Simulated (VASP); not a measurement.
# Fe7Co in VASP: a series of runs

The runs below take Fe7Co through single point, with PBEsol.

All numbers are computed with VASP 6.6.1; they aren't measurements. Logs are shortened: lines on timing, memory, paths and dates and some standing lists are left out, and cuts for length are marked.

**1. The cell of the first run**

The cell holds a disordered packing, 24 atoms: a = 6.576 Å, b = 6.304 Å, c = 6.604 Å, α = 93.62°, β = 88.42°, γ = 94.03°.

**2. Single point, PBEsol**

Input file INCAR:

```
ALGO = Normal ; EDIFF = 1E-6
ENCUT = 400 ; GGA = PS
GGA_COMPAT = F ; ISIF = 2
ISMEAR = -1 ; ISYM = -1
LASPH = T ; LCHARG = F
LREAL = Auto ; LWAVE = F
NBANDS = 116 ; NELM = 120
PREC = Accurate ; SIGMA = 0.0922
```

Input file KPOINTS:

```
explicit points
1
Reciprocal
  0.25000000   0.25000000   0.25000000 1
```

Input file POSCAR:

```
Fe7Co
1.0
    6.5711100000     -0.2250530000      0.0875820000
   -0.2250530000      6.2965610000     -0.2020190000
    0.0875820000     -0.2020190000      6.5998730000
Fe Co
21 3
Direct
    0.9200213570      0.2937308875      0.8828124283
    0.6982518793      0.2008937053      0.6071547209
    0.7737602157      0.5694648542      0.4556904736
    0.3664825973      0.4725330979      0.9034222909
    0.4056146472      0.8424803209      0.0862193091
    0.4012488518      0.3875402958      0.5670202027
    0.0652776780      0.0441008842      0.1520202081
    0.3961536778      0.0120660531      0.4891770858
    0.8965419338      0.9097348127      0.6584444551
    0.2373424441      0.0638160490      0.8518951999
    0.0463661610      0.8269302949      0.3902514170
    0.7020655859      0.5277863681      0.7981630201
    0.5659609956      0.1780978218      0.9218617007
    0.0386890600      0.4164829132      0.2094455448
    0.6763280120      0.8861569326      0.3977474078
    0.0884166048      0.1818958124      0.4990404675
    0.3471818993      0.2708759039      0.2030666642
    0.5000386749      0.7984752095      0.7226382653
    0.6252187902      0.5046757415      0.1173910735
    0.7636983743      0.9066882885      0.0224805887
    0.7339534265      0.2136341174      0.2729932897
    0.0161354963      0.7019177471     -0.0018088920
    0.1233190693      0.5613410466      0.6273014687
    0.3529899524      0.6118841083      0.3464929779
```

Potentials or basis: VASP PAW PBE potentials, release 64 (Fe, Co).

Launch:

```console
> cat potpaw_PBE.64/Fe/POTCAR potpaw_PBE.64/Co/POTCAR > POTCAR
> mpirun -np 1 vasp_std > vasp.out
```

OUTCAR:

```text
EDIFF = 1E-6
   ENCUT = 400
   GGA = PS
   ISIF = 2
   ISMEAR = -1
   ISYM = -1
   LASPH = T
   LREAL = Auto
   NELM = 120
   PREC = Accurate

 ion  position               nearest neighbor table
   1  0.920  0.294  0.883-  12 2.23  14 2.38   2 2.38  13 2.40  10 2.62  22 2.67   7 2.68  23 2.72
                             9 2.75  20 2.78  19 2.80  16 2.81  21 2.88   4 3.07
   2  0.698  0.201  0.607-  21 2.22  13 2.24  15 2.34  12 2.35   8 2.37   9 2.37   6 2.38   1 2.38
                             3 2.60  16 2.65  18 2.91
   3  0.774  0.569  0.456-  15 2.20  12 2.32  11 2.38  19 2.46  21 2.48  14 2.55   9 2.55  23 2.60
                             2 2.60   6 2.73  18 2.88  24 2.91
   4  0.366  0.473  0.903-  19 2.23   6 2.26  12 2.30  13 2.36  17 2.41  18 2.53   5 2.56  23 2.57
                            10 2.66  22 2.84  14 2.93  24 3.00   1 3.07
   5  0.406  0.842  0.086-  24 2.32  20 2.39  18 2.47  10 2.48   4 2.56  13 2.58   7 2.66  19 2.68
                            22 2.72  15 2.75   8 2.81  17 2.81  11 3.06
   6  0.401  0.388  0.567-  24 2.14  23 2.21   4 2.26   2 2.38   8 2.39  16 2.39  17 2.50  12 2.60
                             3 2.73  18 2.77  10 2.99  13 3.02  21 3.10
   7  0.065  0.044  0.152-  11 2.15  10 2.26  20 2.27  17 2.28  22 2.33  14 2.37  16 2.40  21 2.58
                             5 2.66   1 2.68
   8  0.396  0.012  0.489-  15 2.11  18 2.26  16 2.35   2 2.37   6 2.39  11 2.59  10 2.60  17 2.61
                            24 2.64   5 2.81  21 2.87
   9  0.897  0.910  0.658-  11 2.06  15 2.27  16 2.34   2 2.37  20 2.54   3 2.55  18 2.68  10 2.70
                            23 2.73   1 2.75  22 2.83  12 2.84
  10  0.237  0.064  0.852-   7 2.26  13 2.28   5 2.48  18 2.58   8 2.60   1 2.62   4 2.66  17 2.68
                             9 2.70  16 2.72  22 2.83   6 2.99
  11  0.046  0.827  0.390-   9 2.06   7 2.15  16 2.31   3 2.38  23 2.45  15 2.49  24 2.51   8 2.59
                            22 2.67  14 2.78   5 3.06
  12  0.702  0.528  0.798-  19 2.17   1 2.23   4 2.30  18 2.32   3 2.32   2 2.35  13 2.50   6 2.60
                            22 2.62  20 2.74   9 2.84  23 2.96
  13  0.566  0.178  0.922-   2 2.24  10 2.28   4 2.36  20 2.36  19 2.37  17 2.39   1 2.40  12 2.50
                             5 2.58  21 2.59  18 2.67   6 3.02
  14  0.039  0.416  0.209-  17 2.28  21 2.34  22 2.36   7 2.37   1 2.38  24 2.49  16 2.53   3 2.55
                            11 2.78  19 2.90  23 2.91   4 2.93
  15  0.676  0.886  0.398-   8 2.11   3 2.20   9 2.27  21 2.27   2 2.34  18 2.48  11 2.49  20 2.54
                            24 2.66   5 2.75  19 2.95
  16  0.088  0.182  0.499-  11 2.31   9 2.34   8 2.35   6 2.39   7 2.40  23 2.48  14 2.53  17 2.62
                             2 2.65  10 2.72   1 2.81  21 2.83
  17  0.347  0.271  0.203-   7 2.28  14 2.28  24 2.29  19 2.35  13 2.39   4 2.41   6 2.50   8 2.61
                            16 2.62  21 2.65  10 2.68   5 2.81
  18  0.500  0.798  0.723-   8 2.26  12 2.32   5 2.47  15 2.48   4 2.53  10 2.58  13 2.67   9 2.68
                            20 2.69   6 2.77  24 2.84  23 2.87   3 2.88   2 2.91
  19  0.625  0.505  0.117-  12 2.17   4 2.23  21 2.32  17 2.35  13 2.37  24 2.42   3 2.46   5 2.68
[... 128 lines left out ...]
   IALGO  =     38    algorithm
   IMIX   =      4    mixing-type and parameters
     AMIX     =   0.40;   BMIX     =  1.00
     AMIX_MAG =   1.60;   BMIX_MAG =  1.00
  volume/ion in A,a.u.               =      11.35        76.60
  Fermi-wavevector in a.u.,A,eV,Ry     =   1.464429  2.767369 29.178401  2.144552
  Thomas-Fermi vector in A             =   2.580406
   LORBIT       =      0    0 simple, 1 ext, 2 COOP (PROOUT), +10 PAW based schemes
   GGA     = PS    functional components
   LHFCALC =     F    Hartree Fock is set to
   AEXX    =    0.0000 exact exchange contribution
   IVDW    =     0    specifies the selected vdW correction
   LEPSILON=     F    determine dielectric tensor
   LRPA    =     F    only Hartree local field effects (RPA)
 non-spin polarized calculation
  energy-cutoff  :      400.00
  volume of cell :      272.43
 maximum number of plane-waves:      4922
 NGX is ok and might be reduce to    42
   NGX = 21   NGY = 21   NGZ = 21

 number of electron     195.0000016 magnetization

 Free energy of the ion-electron system (eV)
  ---------------------------------------------------
  ext. energy  EPLUGINS =         0.00000000
  ---------------------------------------------------
  free energy    TOTEN  =      -199.17617535 eV

  energy without entropy =     -197.74937889  energy(sigma->0) =     -198.46277712

 E-fermi :   6.1672     XC(G=0): -13.2583

 val. band max:        6.1579324796   @ k =   0.2500   0.2500   0.2500
 cond. band min:       6.1901424581   @ k =   0.2500   0.2500   0.2500
 fundamental gap:      0.0322099785
 Fermi energy:         6.1671968715

 k-point     1 :       0.2500    0.2500    0.2500
  band No.  band energies     occupation
      1      -1.5037      2.00000
      2      -0.0290      2.00000
      3       0.0429      2.00000
      4       0.2439      2.00000
      5       1.1644      2.00000
      6       1.3531      2.00000
[... 101 lines left out ...]
    108       6.5622      0.02719
    109       6.5958      0.01897
 [bands above 109 left out]

------------------------ aborting loop because EDIFF is reached ----------------------------------------

  FORCE on cell =-STRESS in cart. coord.  units (eV):
  Direction    XX          YY          ZZ          XY          YZ          ZX
  --------------------------------------------------------------------------------------
  -------------------------------------------------------------------------------------
  Total      -29.7269220    -31.4035345    -23.6161635     -7.8971118     -5.2018402      0.5600015
  in kB     -174.8261088   -184.6863841   -138.8883106    -46.4434672    -30.5923865      3.2934082
  external PRESSURE =    -166.1336011 kB  Pullay stress =       0.0000000 kB

 VOLUME and BASIS-vectors are now :
 -----------------------------------------------------------------------------
  energy-cutoff  :      400.00
  volume of cell :      272.43
      direct lattice vectors                 reciprocal lattice vectors
     6.571110000 -0.225053000  0.087582000     0.152390551  0.005387183 -0.001857362
    -0.225053000  6.296561000 -0.202019000     0.005387183  0.159163419  0.004800428
     0.087582000 -0.202019000  6.599873000    -0.001857362  0.004800428  0.151689654

 POSITION                                       TOTAL-FORCE (eV/Angst)
 -----------------------------------------------------------------------------------
      6.05677      1.46410      5.84769         1.680199     -1.004966      0.510471
      4.59625      0.98514      4.02771         0.679390     -0.113030     -0.544586
      4.99621      3.31948      2.96022         0.631764     -0.800963     -0.034329
      2.38098      2.71035      5.89911        -2.122903      0.202367      0.278290
      2.48329      5.19603      0.43436        -0.206675      0.806285      0.077712
      2.59909      2.23532      3.69911         1.385065     -1.447739      0.516860
[... 16 lines left out ...]
      0.73895      3.38004      4.03751        -1.154359      0.802285      0.833493
      2.21218      3.70333      2.19411        -0.087684      1.257213     -0.311191
 -----------------------------------------------------------------------------------
    total drift:                                0.006244      0.001986      0.005648

  FREE ENERGIE OF THE ION-ELECTRON SYSTEM (eV)
  ---------------------------------------------------
  free  energy   TOTEN  =      -199.1761753529 eV

  energy  without entropy=     -197.7493788943  energy(sigma->0) =     -198.46277712
```

It took 3.2 min on 1 thread of Intel Xeon 6975P-C (Granite Rapids), shared host; peak memory 0.3 GiB.

What came out:

```
Free energy            : -199.1762 eV
Pressure               : -16.6 GPa
Largest force          : 2.857 eV/Å
Band gap on the k mesh : zero (an odd number of electrons rules out a gap without spin polarisation)
```

Forces in eV/Å, atoms in the order of the input:
```
Fe   1.680 -1.005  0.510
Fe   0.679 -0.113 -0.545
Fe   0.632 -0.801 -0.034
Fe  -2.123  0.202  0.278
Fe  -0.207  0.806  0.078
Fe   1.385 -1.448  0.517
Fe  -0.405  0.540  0.168
Fe  -1.546  0.505  0.044
Fe  -0.877 -0.288  2.303
Fe  -0.170  0.288 -0.866
Fe   1.804 -1.742 -1.368
Fe   0.463  0.645 -1.085
Fe   0.083 -0.219  0.822
Fe  -0.250  0.924  0.411
Fe  -0.029 -0.982 -2.030
Fe  -0.633  1.076  0.140
Fe   0.072 -0.888 -0.063
Fe  -0.288  0.416  0.526
Fe   1.666  0.980  1.525
Fe  -1.542 -0.153 -0.197
Fe   0.189  0.190 -0.914
Co   0.659 -0.991 -0.741
Co  -1.154  0.802  0.833
Co  -0.088  1.257 -0.311
```

Stress tensor (GPa, compression positive):
```
-17.48  -4.64   0.33
 -4.64 -18.47  -3.06
  0.33  -3.06 -13.89
```

Levels at points of the mesh, in eV from the Fermi level:
| k point | band 96 | band 97 | band 98 | band 99 | band 100 | band 101 |
| --- | --- | --- | --- | --- | --- | --- |
| (0.25, 0.25, 0.25) | -0.07 | -0.05 | -0.01 | 0.02 | 0.09 | 0.13 |

Caveat: the atoms stand as in a frame of molecular dynamics; the PAW data sets were made with another functional, which shifts forces and pressure a little; the run has no spin polarisation. Spin polarisation is off, so any magnetic state and its effect on volume and gap are missing.

**3. Single point, PBEsol**

Input file INCAR:

```
SYSTEM = Fe7Co
  PREC = Accurate
  ENCUT = 400
  EDIFF = 1E-6
  ISMEAR = -1
  SIGMA = 0.05
  LREAL = Auto
  LASPH = .True.
  NELM = 120
  ALGO = Normal
  ISIF = 2
  LWAVE = .False.
  LCHARG = .True.
  GGA = PS
  LELF = .True.
  LVHAR = .True.
  ISYM = -1
  NBANDS = 116
  GGA_COMPAT = .False.
```

KPOINTS is that of step 2.

Input file POSCAR:

```
Fe7Co
1.0
    6.5711100000     -0.2250530000      0.0875820000
   -0.2250530000      6.2965610000     -0.2020190000
    0.0875820000     -0.2020190000      6.5998730000
Fe Co
21 3
Direct
    0.9278248537      0.2935003006      0.8914497114
    0.7059905068      0.2080614657      0.6123356175
    0.7860254554      0.5703984076      0.4563282709
    0.3496532822      0.4704101157      0.9074813178
    0.4063054858      0.8546309455      0.0870294992
    0.4016763511      0.3625241291      0.5729105914
    0.0672468785      0.0462697081      0.1458918594
    0.3923673525      0.0124260902      0.4859502583
    0.8971330357      0.9061684848      0.6715886117
    0.2291823487      0.0798825406      0.8334518774
    0.0477932857      0.8082924683      0.3855667533
    0.7172563162      0.5274944156      0.7835405547
    0.5620246435      0.1814774093      0.9276367352
    0.0324332113      0.4216148103      0.2118869010
    0.6720128839      0.8696463907      0.3849985995
    0.0782981601      0.1824665047      0.5104680335
    0.3462143790      0.2734753485      0.2046274328
    0.5061146912      0.8027927260      0.7307963118
    0.6343094131      0.5180049799      0.1228979347
    0.7609574503      0.9150290231      0.0292858776
    0.7325505416      0.2192838772      0.2713834445
    0.0182021092      0.6867497113      0.9880457265
    0.1157454074      0.5647521198      0.6294027846
    0.3601358761      0.6256411585      0.3529373945
```

Potentials or basis: VASP PAW PBE potentials, release 64 (Fe, Co).

Launch:

```console
> cat potpaw_PBE.64/Fe/POTCAR potpaw_PBE.64/Co/POTCAR > POTCAR
> mpirun -np 1 vasp_std > vasp.out
```

Wall time 3.1 min (1 thread of Intel Xeon 6975P-C (Granite Rapids), shared host); peak memory 0.29 GiB.

Results (log left out):

* Free energy: -200.0546 eV
* Pressure: -20.8 GPa
* Largest force: 1.681 eV/Å
* Band gap on the k mesh: zero (an odd number of electrons rules out a gap without spin polarisation)

Forces in eV/Å, atoms in the order of the input:
```
Fe   1.175 -0.991 -0.110
Fe   0.541 -1.251 -0.985
Fe   0.060 -1.094  0.055
Fe  -0.671  0.446  0.044
Fe  -0.544  0.543  0.183
Fe   0.634  0.331  0.193
Fe  -0.186  0.076  0.479
Fe  -0.720 -0.179  0.154
Fe  -0.975 -0.281  0.859
Fe   0.023  0.013 -0.202
Fe   1.271  0.086 -0.973
Fe  -0.376  0.870  0.749
Fe   0.238 -0.160  0.556
Fe   0.344  0.707  0.607
Fe  -0.019  0.043 -1.434
Fe  -0.471  0.526 -0.406
Fe   0.127 -0.606  0.278
Fe  -0.247  0.576  0.010
Fe   0.888  1.070  0.138
Fe  -0.829 -0.598 -0.549
Fe  -0.111 -0.294 -0.399
Co   0.104  0.122 -0.188
Co  -0.277  0.141  0.558
Co   0.021 -0.096  0.384
```

Stress tensor (GPa, compression positive):
```
-22.83  -3.96   0.58
 -3.96 -21.18  -2.89
  0.58  -2.89 -18.51
```

Levels at points of the mesh, in eV from the Fermi level:
```tsv
k point	band 93	band 94	band 95	band 96	band 97	band 98	band 99	band 100	band 101	band 102
(0.25, 0.25, 0.25)	-0.17	-0.12	-0.09	-0.09	-0.04	0.01	0.03	0.07	0.09	0.14
```

Caveat: the atoms stand as in a frame of molecular dynamics; the PAW data sets were made with another functional, which shifts forces and pressure a little; the run has no spin polarisation. Spin polarisation is off, so any magnetic state and its effect on volume and gap are missing.
